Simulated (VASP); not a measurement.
# AlC (P6/mmm) in VASP: further runs

Runs on AlC. Level: PBE. Tasks: single point.

Program: VASP 6.6.1. These are calculated values, not measurements. Logs are shortened: lines on timing, memory, paths and dates and some standing lists are left out, and cuts for length are marked.

## 1. The cell of the first run

Symmetry: P6/mmm, No. 191, hexagonal system. The conventional cell has a = 2.878 Å, b = 2.878 Å, c = 4.653 Å, α = 90.00°, β = 90.00°, γ = 120.00°. Al (site symmetry 6/mmm) has 2 C at 2.33 Å and 6 Al at 2.88 Å within 3.1 Å. Within 3.1 Å of C (site symmetry 6/mmm) lie 2 Al at 2.33 Å and 6 C at 2.88 Å.

The cell was generated, and may not be a known phase.

## 2. Single point, PBE, collinear spin

INCAR

```
  PREC = Accurate
  ENCUT = 600
  EDIFF = 1E-6
  ISMEAR = 0
  SIGMA = 0.1
  LREAL = F
  LASPH = T
  NELM = 200
  ALGO = Normal
  ISIF = 2
  LWAVE = F
  LCHARG = F
  ISPIN = 2
  MAGMOM = 0 1
  LORBIT = 11
  GGA = PE
  NBANDS = 14
  GGA_COMPAT = F
```

KPOINTS

```
regular mesh
0
Gamma
  6 6 4
```

POSCAR

```
AlC
1.0
    2.8776888600      0.0000000000      0.0000000000
   -1.4388444300      2.4921516600      0.0000000000
    0.0000000000      0.0000000000      4.6530278100
Al C
1 1
Direct
    0.0000000000      0.0000000000      0.5000000000
    0.0000000000      0.0000000000      0.0000000000
```

Potentials or basis: VASP PAW PBE potentials, release 64 (Al, C).

Run with:

```console
$ cat potpaw_PBE.64/Al/POTCAR potpaw_PBE.64/C/POTCAR > POTCAR
$ mpirun -np 1 vasp_std > vasp.out
```

OUTCAR:

```text
PREC = Accurate
   ENCUT = 600
   EDIFF = 1E-6
   ISMEAR = 0
   LREAL = F
   LASPH = T
   NELM = 200
   ISIF = 2
   ISPIN = 2
   LORBIT = 11
   GGA = PE

 ion  position               nearest neighbor table
   1  0.000  0.000  0.500-   2 2.33   2 2.33
   2  0.000  0.000  0.000-   1 2.33   1 2.33

  LATTYP: Found a hexagonal cell.
 ALAT       =     2.8776888600
 C/A-ratio  =     1.6169322107

  Lattice vectors:

 A1 = (   2.8776888600,   0.0000000000,   0.0000000000)
 A2 = (  -1.4388444300,   2.4921516600,   0.0000000000)
 A3 = (   0.0000000000,   0.0000000000,   4.6530278100)

Analysis of symmetry for initial positions (statically):
=====================================================================
 Subroutine PRICEL returns:
 Original cell was already a primitive cell.

 Routine SETGRP: Setting up the symmetry group for a
 hexagonal supercell.

 Subroutine GETGRP returns: Found 24 space group operations
 (whereof 24 operations were pure point group operations)
 out of a pool of 24 trial point group operations.

The static configuration has the point symmetry D_6h.

Analysis of symmetry for dynamics (positions and initial velocities):
=====================================================================
 Subroutine PRICEL returns:
 Original cell was already a primitive cell.

 Routine SETGRP: Setting up the symmetry group for a
 hexagonal supercell.

 Subroutine GETGRP returns: Found 24 space group operations
 (whereof 24 operations were pure point group operations)
 out of a pool of 24 trial point group operations.

The dynamic configuration has the point symmetry D_6h.

Analysis of structural, dynamic, and magnetic symmetry:
=====================================================================
 Subroutine PRICEL returns:
 Original cell was already a primitive cell.

 Routine SETGRP: Setting up the symmetry group for a
 hexagonal supercell.

 Subroutine GETGRP returns: Found 24 space group operations
 (whereof 24 operations were pure point group operations)
 out of a pool of 24 trial point group operations.

The overall configuration has the point symmetry D_6h.

 Subroutine INISYM returns: Found 24 space group operations
 (whereof 24 operations are pure point group operations),
 and found     1 'primitive' translations

----------------------------------------------------------------------------------------

                                     Primitive cell
[... 137 lines left out ...]

 val. band max:        3.7284928374   @ k =   0.1667   0.1667   0.0000
 cond. band min:       3.7793204592   @ k =   0.3333   0.1667   0.2500
 fundamental gap:      0.0508276217
 Fermi energy:         3.7437159647

 spin component 1

 k-point     1 :       0.0000    0.0000    0.0000
  band No.  band energies     occupation
      1      -7.6547      1.00000
      2      -1.6896      1.00000
      3      -0.2634      1.00000
      4       6.5743      0.00000
      5       6.5743      0.00000
      6      11.8548      0.00000
      7      16.8441      0.00000
      8      17.0920      0.00000
      9      17.0920      0.00000
     10      17.7757      0.00000
     11      17.7757      0.00000
     12      18.0207      0.00000
     13      20.9413      0.00000
     14      22.2429      0.00000
[... 325 lines left out ...]
  band No.  band energies     occupation
      1      -4.1542      1.00000
      2       1.2664      1.00000
      3       2.3735      1.00000
      4       2.3735      1.00000
      5       3.5979      0.98040
      6       3.5979      0.98040
      7       9.4267      0.00000
      8      12.9924      0.00000
      9      14.3397      0.00000
     10      14.3397      0.00000
     11      19.8469      0.00000
     12      19.8469      0.00000
     13      22.8929      0.00000
     14      22.8929      0.00000
 Fermi energy:         3.7437159647

 spin component 2

 k-point     1 :       0.0000    0.0000    0.0000
  band No.  band energies     occupation
      1      -7.5750      1.00000
      2      -1.5963      1.00000
      3      -0.1998      1.00000
      4       6.6712      0.00000
      5       6.6712      0.00000
      6      11.9428      0.00000
      7      16.9068      0.00000
      8      17.1728      0.00000
      9      17.1728      0.00000
     10      17.8273      0.00000
     11      17.8273      0.00000
     12      18.0848      0.00000
     13      21.0332      0.00000
     14      22.2753      0.00000
[... 326 lines left out ...]
      1      -4.0551      1.00000
      2       1.3402      1.00000
      3       2.4506      1.00000
      4       2.4506      1.00000
      5       3.6800      0.81615
      6       3.6800      0.81615
      7       9.5163      0.00000
      8      13.0299      0.00000
      9      14.3891      0.00000
     10      14.3891      0.00000
     11      19.8921      0.00000
     12      19.8921      0.00000
     13      22.9586      0.00000
     14      22.9586      0.00000

------------------------ aborting loop because EDIFF is reached ----------------------------------------

  FORCE on cell =-STRESS in cart. coord.  units (eV):
  Direction    XX          YY          ZZ          XY          YZ          ZX
  --------------------------------------------------------------------------------------
  -------------------------------------------------------------------------------------
  Total       -2.4676015     -2.4676015     -6.1476303      0.0000000      0.0000000      0.0000000
  in kB     -118.4763466   -118.4763469   -295.1646689      0.0000000      0.0000000      0.0000000
  external PRESSURE =    -177.3724541 kB  Pullay stress =       0.0000000 kB

 VOLUME and BASIS-vectors are now :
 -----------------------------------------------------------------------------
  energy-cutoff  :      600.00
  volume of cell :       33.37
      direct lattice vectors                 reciprocal lattice vectors
     2.877688860  0.000000000  0.000000000     0.347501085  0.200629844  0.000000000
    -1.438844430  2.492151660  0.000000000     0.000000000  0.401259689  0.000000000
     0.000000000  0.000000000  4.653027810     0.000000000  0.000000000  0.214913824

 POSITION                                       TOTAL-FORCE (eV/Angst)
 -----------------------------------------------------------------------------------
      0.00000      0.00000      2.32651        -0.000000      0.000000      0.000000
      0.00000      0.00000      0.00000         0.000000      0.000000      0.000000
 -----------------------------------------------------------------------------------
    total drift:                               -0.000000      0.000000     -0.000000

  FREE ENERGIE OF THE ION-ELECTRON SYSTEM (eV)
  ---------------------------------------------------
  free  energy   TOTEN  =        -8.3266301330 eV

  energy  without entropy=       -8.3142937343  energy(sigma->0) =       -8.32046193

 total charge

# of ion       s       p       d       tot
------------------------------------------
    1        0.410   0.308   0.000   0.718
    2        1.004   1.026   0.000   2.030
--------------------------------------------------
tot          1.414   1.334   0.000   2.748

 magnetization (x)

# of ion       s       p       d       tot
------------------------------------------
    1        0.001   0.011   0.000   0.012
    2        0.002   0.037   0.000   0.039
--------------------------------------------------
tot          0.003   0.048   0.000   0.051
```

Run time: 46 s. Hardware: 1 thread of Intel Xeon 8481C, shared host; peak memory 0.17 GiB.

Results:

```
Free energy                                           : -8.3266 eV
Pressure                                              : -17.7 GPa
Net moment                                            : 0.12 μB per cell
Site moments                                          : Al +0.01; C +0.04 μB
Valence electrons inside the program's atomic spheres : Al 0.72; C 2.03
```

Levels at points of the mesh, in eV from the Fermi level:
Spin up:
```csv
k point,band 1,band 2,band 3,band 4,band 5,band 6,band 7,band 8,band 9
"(0.00, 0.00, 0.00)",-11.40,-5.43,-4.01,2.83,2.83,8.11,13.10,13.35,13.35
"(0.50, 0.00, 0.00)",-8.54,-3.85,-1.59,0.10,0.30,1.63,5.64,9.30,9.81
"(0.00, 0.00, 0.50)",-10.78,-8.20,0.53,2.85,2.85,3.87,13.30,13.30,13.51
"(0.50, 0.00, 0.50)",-8.30,-3.46,-2.78,-1.99,1.72,3.17,8.02,8.50,9.29
```
Spin down:
```csv
k point,band 1,band 2,band 3,band 4,band 5,band 6
"(0.00, 0.00, 0.00)",-11.32,-5.34,-3.94,2.93,2.93,8.20
"(0.50, 0.00, 0.00)",-8.44,-3.78,-1.50,0.17,0.39,1.73
"(0.00, 0.00, 0.50)",-10.70,-8.13,0.64,2.95,2.95,3.92
"(0.50, 0.00, 0.50)",-8.20,-3.39,-2.71,-1.91,1.81,3.28
```

Caveat: the k points lie up to 0.42 Å⁻¹ apart; a moment this small can come from the mesh or the smearing.

## 3. Single point, PBE

This run uses another cell than the first one, of 13.92 Å³/atom.

INCAR

```
SYSTEM = AlC
  ALGO = Normal
  EDIFF = 1E-6
  ENCUT = 600
  GGA = PE
  GGA_COMPAT = .False.
  ISIF = 2
  ISMEAR = 0
  LASPH = .True.
  LCHARG = .False.
  LREAL = .False.
  LWAVE = .False.
  NBANDS = 10
  NELM = 120
  PREC = Accurate
  SIGMA = 0.1
```

KPOINTS

```
k-points
0
Gamma
  24 24 14
  0 0 0
```

POSCAR

```
AlC
1.0
    2.8947964411      0.0000000000      0.0000000000
   -1.4473982206      2.5069672568      0.0000000000
    0.0000000000      0.0000000000      3.8354351524
Al C
1 1
Direct
    0.0000000000      0.0000000000      0.5000000000
    0.0000000000      0.0000000000      0.0000000000
```

Potentials or basis: VASP PAW PBE potentials, release 64 (Al, C).

Run with:

```console
$ cat potpaw_PBE.64/Al/POTCAR potpaw_PBE.64/C/POTCAR > POTCAR
$ mpirun -np 1 vasp_std > vasp.out
```

OUTCAR:

```text
SYSTEM = AlC
   EDIFF = 1E-6
   ENCUT = 600
   GGA = PE
   ISIF = 2
   ISMEAR = 0
   LASPH = .True.
   LREAL = .False.
   NELM = 120
   PREC = Accurate

 ion  position               nearest neighbor table
   1  0.000  0.000  0.500-   2 1.92   2 1.92
   2  0.000  0.000  0.000-   1 1.92   1 1.92

  LATTYP: Found a hexagonal cell.
 ALAT       =     2.8947964411
 C/A-ratio  =     1.3249412283

  Lattice vectors:

 A1 = (   2.8947964411,   0.0000000000,   0.0000000000)
[... 497 lines left out ...]
 [... further k-points ...]

------------------------ aborting loop because EDIFF is reached ----------------------------------------

  FORCE on cell =-STRESS in cart. coord.  units (eV):
  Direction    XX          YY          ZZ          XY          YZ          ZX
  --------------------------------------------------------------------------------------
  -------------------------------------------------------------------------------------
  Total       -0.0200364     -0.0200364     -0.0180078      0.0000000      0.0000000     -0.0000000
  in kB       -1.1533158     -1.1533158     -1.0365483      0.0000000      0.0000000     -0.0000000
  external PRESSURE =      -1.1143933 kB  Pullay stress =       0.0000000 kB

 VOLUME and BASIS-vectors are now :
 -----------------------------------------------------------------------------
  energy-cutoff  :      600.00
  volume of cell :       27.83
      direct lattice vectors                 reciprocal lattice vectors
     2.894796441  0.000000000  0.000000000     0.345447433  0.199444169  0.000000000
    -1.447398221  2.506967257  0.000000000     0.000000000  0.398888337  0.000000000
     0.000000000  0.000000000  3.835435152     0.000000000  0.000000000  0.260726609

 POSITION                                       TOTAL-FORCE (eV/Angst)
 -----------------------------------------------------------------------------------
      0.00000      0.00000      1.91772        -0.000000      0.000000      0.000000
      0.00000      0.00000      0.00000         0.000000      0.000000      0.000000
 -----------------------------------------------------------------------------------
    total drift:                                0.000000      0.000000     -0.000000

  FREE ENERGIE OF THE ION-ELECTRON SYSTEM (eV)
  ---------------------------------------------------
  free  energy   TOTEN  =        -9.1718951086 eV

  energy  without entropy=       -9.1654196181  energy(sigma->0) =       -9.16865736
```

stdout:

```text
POSCAR found type information on POSCAR AlC
 POSCAR found :  2 types and       2 ions
 scaLAPACK will be used
 LDA part: xc-table for (Slater+PW92), standard interpolation
 POSCAR, INCAR and KPOINTS ok, starting setup
 FFT: planning ... GRIDC
 FFT: planning ... GRID_SOFT
 FFT: planning ... GRID
 WAVECAR not read
 entering main loop
```

It took 86 s on 1 thread of Intel Xeon 8481C, shared host; peak memory 0.28 GiB.

What came out:

```yaml
Free_energy: -9.1719 eV
Pressure: -0.1 GPa
Band_gap_on_the_k_mesh: zero (an odd number of electrons rules out a gap without spin polarisation)
```

Levels at points of the mesh, in eV from the Fermi level:
```csv
k point,band 1,band 2,band 3,band 4,band 5,band 6
"(0.00, 0.00, 0.00)",-12.88,-4.62,-3.29,2.08,2.08,11.80
"(0.50, 0.00, 0.00)",-10.00,-5.17,-2.79,0.70,1.76,2.26
"(0.00, 0.00, 0.50)",-11.72,-8.96,1.74,2.19,2.19,8.87
"(0.50, 0.00, 0.50)",-9.35,-5.00,-3.56,-2.13,1.00,4.24
```

Caveat: an odd number of electrons without spin polarisation forces a metal; a magnetic or distorted state may lie lower.

The gap in the log of VASP goes by the Fermi energy; the results here count the filled bands.